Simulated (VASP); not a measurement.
# BP in VASP: single point with PBE+D3(BJ)

Aim: the single point of BP with PBE+D3(BJ).

Everything below comes from runs of VASP 6.6.1. Logs are shortened: lines on timing, memory, paths and dates and some standing lists are left out, and cuts for length are marked.

### 1 The cell of the first run

The cell holds a slab with vacuum, 2 atoms: a = 3.149 Å, b = 3.149 Å, c = 17.500 Å, α = 90.00°, β = 90.00°, γ = 120.00°.

### 2 Single point, PBE+D3(BJ)

File INCAR:

```
SYSTEM = BP
PREC = Accurate
ENCUT = 420
EDIFF = 1E-6
ISMEAR = 0
SIGMA = 0.05
LREAL = .FALSE.
LASPH = .TRUE.
NELM = 120
ALGO = Normal
ISIF = 2
LWAVE = .FALSE.
LCHARG = .TRUE.
LDIPOL = .TRUE.
IDIPOL = 3
DIPOL = 0.5 0.5 0.257
GGA = PE
IVDW = 12
LELF = .TRUE.
LVHAR = .TRUE.
LVACPOTAV = .TRUE.
NBANDS = 11
GGA_COMPAT = .FALSE.
NELMDL = -8
```

File KPOINTS:

```
Automatic mesh
0
G
  9 9 1
  0 0 0
```

File POSCAR:

```
BP
1.0
    3.1485984019      0.0000000000      0.0000000000
   -1.5742992010      2.7267662024      0.0000000000
    0.0000000000      0.0000000000     17.5000000000
B P
1 1
Direct
    0.3333333333      0.6666666667      0.2571428571
    0.6666666667      0.3333333333      0.2571428571
```

Potentials or basis: VASP PAW PBE potentials, release 64 (B, P).

The run is started by

```sh
cat potpaw_PBE.64/B/POTCAR potpaw_PBE.64/P/POTCAR > POTCAR
mpirun -np 1 vasp_std > vasp.out
```

OUTCAR:

```text
SYSTEM = BP
   PREC = Accurate
   ENCUT = 420
   EDIFF = 1E-6
   ISMEAR = 0
   LREAL = .FALSE.
   LASPH = .TRUE.
   NELM = 120
   ISIF = 2
   GGA = PE
   IVDW = 12
   NELMDL = -8
 IVDW          = 12

 ion  position               nearest neighbor table
   1  0.333  0.667  0.257-   2 1.82   2 1.82   2 1.82
   2  0.667  0.333  0.257-   1 1.82   1 1.82   1 1.82

  LATTYP: Found a hexagonal cell.
 ALAT       =     3.1485984019
 C/A-ratio  =     5.5580286103

  Lattice vectors:

 A1 = (   3.1485984019,   0.0000000000,   0.0000000000)
 A2 = (  -1.5742992010,   2.7267662024,   0.0000000000)
 A3 = (   0.0000000000,   0.0000000000,  17.5000000000)

Analysis of symmetry for initial positions (statically):
=====================================================================
 Subroutine PRICEL returns:
 Original cell was already a primitive cell.

 Routine SETGRP: Setting up the symmetry group for a
 hexagonal supercell.

 Subroutine GETGRP returns: Found 12 space group operations
 (whereof  6 operations were pure point group operations)
 out of a pool of 24 trial point group operations.

The static configuration has the point symmetry C_3v.
 The point group associated with its full space group is D_3h.

Analysis of symmetry for dynamics (positions and initial velocities):
=====================================================================
 Subroutine PRICEL returns:
 Original cell was already a primitive cell.

 Routine SETGRP: Setting up the symmetry group for a
 hexagonal supercell.

 Subroutine GETGRP returns: Found 12 space group operations
 (whereof  6 operations were pure point group operations)
 out of a pool of 24 trial point group operations.

The dynamic configuration has the point symmetry C_3v.
 The point group associated with its full space group is D_3h.

 Subroutine INISYM returns: Found 12 space group operations
 (whereof  6 operations are pure point group operations),
 and found     1 'primitive' translations

----------------------------------------------------------------------------------------

                                     Primitive cell

  volume of cell :     150.2461

  direct lattice vectors                    reciprocal lattice vectors
     3.148598402  0.000000000  0.000000000     0.317601635  0.183367389  0.000000000
    -1.574299201  2.726766202  0.000000000     0.000000000  0.366734779  0.000000000
     0.000000000  0.000000000 17.500000000     0.000000000  0.000000000  0.057142857

  length of vectors
     3.148598402  3.148598402 17.500000000     0.366734779  0.366734779  0.057142857
[... 82 lines left out ...]
   EFERMI =   0.00;   METHOD = LEGACY
   ISMEAR =     0;   SIGMA  =   0.05  broadening in eV -4-tet -1-fermi 0-gaus
   EFERMI_NEDOS =   21; number of points for ismear=-14 and -15
   IALGO  =     38    algorithm
   IMIX   =      4    mixing-type and parameters
     AMIX     =   0.40;   BMIX     =  1.00
     AMIX_MAG =   1.60;   BMIX_MAG =  1.00
  volume/ion in A,a.u.               =      75.12       506.96
  Fermi-wavevector in a.u.,A,eV,Ry     =   0.615891  1.163865  5.160983  0.379322
  Thomas-Fermi vector in A             =   1.673423
   LORBIT       =      0    0 simple, 1 ext, 2 COOP (PROOUT), +10 PAW based schemes
   GGA     = PE    functional components
   LHFCALC =     F    Hartree Fock is set to
   AEXX    =    0.0000 exact exchange contribution
   IVDW    =    12    specifies the selected vdW correction
   LEPSILON=     F    determine dielectric tensor
   LRPA    =     F    only Hartree local field effects (RPA)
 non-spin polarized calculation
 Gauss-broadening in eV      SIGMA  =   0.05
  energy-cutoff  :      420.00
  volume of cell :      150.25
 maximum number of plane-waves:      2954
 NGX is ok and might be reduce to    24
   NGX = 11   NGY = 11   NGZ = 59

 dipolmoment           0.000000      0.000000      0.000178 electrons x Angstroem

 number of electron       8.0000001 magnetization

 dipolmoment           0.000000      0.000000     -0.000002 electrons x Angstroem

 Free energy of the ion-electron system (eV)
  ---------------------------------------------------
  ext. energy  EPLUGINS =         0.00000000
  ---------------------------------------------------
  free energy    TOTEN  =       -12.12664796 eV

  energy without entropy =      -12.12664796  energy(sigma->0) =      -12.12664796

 E-fermi :  -2.8770     XC(G=0):  -2.4657

 val. band max:       -3.1410013201   @ k =   0.3333   0.3333   0.0000
 cond. band min:      -2.3049011405   @ k =   0.3333   0.3333   0.0000
 fundamental gap:      0.8361001796
 Fermi energy:        -2.8770422272

 k-point     1 :       0.0000    0.0000    0.0000
  band No.  band energies     occupation
      1     -17.1460      2.00000
      2      -7.5493      2.00000
      3      -4.7607      2.00000
      4      -4.7607      2.00000
      5       0.4989      0.00000
      6       1.6916      0.00000
      7       1.6916      0.00000
      8       1.6992      0.00000
      9       2.0814      0.00000
     10       3.1502      0.00000
     11       3.5436      0.00000
[... 141 lines left out ...]
 k-point    12 :       0.3333    0.3333    0.0000
  band No.  band energies     occupation
      1     -13.4874      2.00000
      2     -11.1784      2.00000
      3      -9.6724      2.00000
      4      -3.1410      2.00000
      5      -2.3049      0.00000
      6       3.2033      0.00000
      7       4.3854      0.00000
      8       5.5189      0.00000
      9       6.8457      0.00000
     10       7.8265      0.00000
     11       7.8918      0.00000

------------------------ aborting loop because EDIFF is reached ----------------------------------------

 Edisp (eV)   -0.26720

 E8    (eV) :    -0.1048

  FORCE on cell =-STRESS in cart. coord.  units (eV):
  Direction    XX          YY          ZZ          XY          YZ          ZX
  --------------------------------------------------------------------------------------
  -------------------------------------------------------------------------------------
  Total       1.92093     1.92093    -0.00586    -0.00000     0.00000     0.00000
  in kB      20.48422    20.48422    -0.06252    -0.00000     0.00000     0.00000
  external pressure =       13.64 kB  Pullay stress =        0.00 kB

 VOLUME and BASIS-vectors are now :
 -----------------------------------------------------------------------------
  energy-cutoff  :      420.00
  volume of cell :      150.25
      direct lattice vectors                 reciprocal lattice vectors
     3.148598402  0.000000000  0.000000000     0.317601635  0.183367389  0.000000000
    -1.574299201  2.726766202  0.000000000     0.000000000  0.366734779  0.000000000
     0.000000000  0.000000000 17.500000000     0.000000000  0.000000000  0.057142857

 POSITION                                       TOTAL-FORCE (eV/Angst)
 -----------------------------------------------------------------------------------
     -0.00000      1.81784      4.50000         0.000000     -0.000000     -0.000000
      1.57430      0.90892      4.50000        -0.000000      0.000000      0.000000
 -----------------------------------------------------------------------------------
    total drift:                               -0.000000      0.000000     -0.000017

  FREE ENERGIE OF THE ION-ELECTRON SYSTEM (eV)
  ---------------------------------------------------
  free  energy   TOTEN  =       -12.3938469238 eV

  energy  without entropy=      -12.3938469238  energy(sigma->0) =      -12.39384692

 vacuum level on the upper side and lower side of the slab         1.883         1.883
```

OSZICAR:

```text
N       E                     dE             d eps       ncg     rms          rms(c)
DAV:   1     0.391233481101E+02    0.39123E+02   -0.25848E+03   264   0.428E+02
DAV:   2    -0.998605792805E+01   -0.49109E+02   -0.45948E+02   369   0.966E+01
DAV:   3    -0.131328541362E+02   -0.31468E+01   -0.31373E+01   345   0.295E+01
[... 15 lines left out ...]
DAV:  19    -0.121265682839E+02   -0.25784E-04   -0.19654E-06   358   0.538E-03    0.200E-03
DAV:  20    -0.121266344421E+02   -0.66158E-04   -0.87042E-06   312   0.761E-03    0.184E-03
DAV:  21    -0.121266430736E+02   -0.86315E-05   -0.25177E-07   325   0.192E-03    0.112E-03
DAV:  22    -0.121266474344E+02   -0.43609E-05   -0.11874E-07   289   0.130E-03    0.589E-04
DAV:  23    -0.121266479591E+02   -0.52464E-06   -0.11061E-08   299   0.437E-04
   1 F= -.12393847E+02 E0= -.12393847E+02  d E =-.548601E-15
```

Run time: 47 s. Hardware: 1 thread of Intel Xeon 8259CL, shared host; peak memory 0.24 GiB.

What came out:

```
Free energy                : -12.3938 eV
Band gap on the k mesh     : 0.84 eV, direct
Dispersion energy per atom : -0.134 eV
```

Levels at points of the mesh, in eV from the valence-band top:
```csv
k point,band 1,band 2,band 3,band 4,band 5,band 6,band 7,band 8,band 9
"(0.00, 0.00, 0.00)",-14.01,-4.41,-1.62,-1.62,3.64,4.83,4.83,4.84,5.22
```
